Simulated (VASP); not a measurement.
Set up this calculation in VASP 6.6.1, as the native input.

| Property | Result |
| --- | --- |
| Task | single point |
| Functional | PBE |
| Potentials or basis | VASP PAW PBE potentials, release 64 (Ti_sv, S, Se) |
| Cutoff | 400 eV |
| k mesh | 6 × 6 × 1 |
| Occupations | fermi-dirac, width 0.001 eV |
| Spin | no spin polarisation |
| Dipole correction | yes |
| Further INCAR settings | ALGO = Normal; EDIFF = 1e-06; NBANDS = 19; NELMDL = -8 |

The structure of TiSeS lies in POSCAR:

```
TiSeS
1.0
    3.4883652942      0.0000000000      0.0000000000
   -1.7441826471      3.0210129625      0.0000000000
    0.0000000000      0.0000000000     30.3017340928
Ti S Se
1 1 1
Direct
    0.0000000000      0.0000000000      0.2999496141
    0.3333333333      0.6666666667      0.3436944745
    0.6666666667      0.3333333333      0.2473940256
```

One way to write it, as run:

INCAR

```
SYSTEM = TiSeS
PREC     = Accurate       ! precision mode
ENCUT    = 400            ! plane-wave cutoff, eV
EDIFF    = 1E-6           ! SCF threshold, eV
ISMEAR   = -1             ! smearing method
SIGMA    = 0.001          ! smearing width, eV
LREAL    = .False.        ! projectors in reciprocal space
LASPH    = .True.         ! aspherical terms in the spheres
NELM     = 120            ! most SCF steps
ALGO     = Normal         ! electronic algorithm
ISIF     = 2              ! what is computed and relaxed
LWAVE    = .False.        ! write WAVECAR
LCHARG   = .False.        ! write CHGCAR
LDIPOL   = .True.       
IDIPOL   = 3            
DIPOL    = 0.5 0.5 0.297
GGA      = PE             ! functional
NBANDS   = 19             ! bands
GGA_COMPAT= .False.      
NELMDL   = -8
```

KPOINTS

```
Automatic mesh
0
Gamma
  6 6 1
  0 0 0
```

Potentials or basis: VASP PAW PBE potentials, release 64 (Ti_sv, S, Se).

The run is started by

```bash
$ cat potpaw_PBE.64/Ti_sv/POTCAR potpaw_PBE.64/S/POTCAR potpaw_PBE.64/Se/POTCAR > POTCAR
$ mpirun -np 1 vasp_std > vasp.out
```

It gave:

```
Largest force          : 0.374 eV/Å
Band gap on the k mesh : zero (bands 12 and 13 overlap by 0.19 eV)
```

It took 76 s on 1 thread of Intel(R) Xeon(R) Processor (Emerald Rapids) (shared host), peak memory 0.34 GiB.
